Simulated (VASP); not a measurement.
The system is TiB.

```
Ti B
1.0
     0.00000    2.10100    2.10100
     2.10100    0.00000    2.10100
     2.10100    2.10100    0.00000
Ti B
1 1
Direct
  0.75000 0.75000 0.75000
  0.00000 0.00000 0.00000
```

| Property | Result |
| --- | --- |
| Program | VASP 6.6.1 |
| Task | relaxation of cell and atoms |
| Functional | LDA |
| Potentials or basis | VASP PAW LDA potentials, release 64 (Ti_sv, B) |
| Cutoff | 500 eV |
| k mesh | 8 × 8 × 8 |
| Occupations | gaussian, width 0.1 eV |
| Spin | no spin polarisation |

At the start: pressure 105.5 GPa; volume 9.27 Å³/atom.

**Question.** Where does the relaxation end?

**Answer.** Over 4 steps the energy falls by 1202.1 meV/atom and the volume is 14.30 Å³/atom (+54.2 %); space group F-43m (No. 216, to 0.1 Å) before and after.

Step by step:
| step | energy change (eV) | largest force (eV/Å) | pressure (GPa) | volume (Å³) |
| --- | --- | --- | --- | --- |
| 1 | 0.0000 | 0.0000 | 105.47 | 18.55 |
| 2 | -1.4045 | 0.0000 | -21.00 | 40.24 |
| 3 | -2.4034 | 0.0000 | -1.04 | 28.84 |
| 4 | -2.4042 | 0.0000 | -0.10 | 28.60 |

Final structure:
```
Ti B
1.0
     0.00000    2.42734    2.42734
     2.42734    0.00000    2.42734
     2.42734    2.42734    0.00000
Ti B
1 1
Direct
  0.75000 0.75000 0.75000
  0.00000 0.00000 0.00000
```

Caveat: the volume moved by over 15 % at a fixed basis, so the end points are rough; an odd number of electrons without spin polarisation forces a metal; a magnetic or distorted state may lie lower.

Run time: the LDA cell relaxation behind this (2 atoms in its input) took 14 s of wall time on one MPI rank of Intel Xeon 8481C. Launch command: `mpirun -np 1 vasp_std > vasp.out`. The host was shared with other jobs.
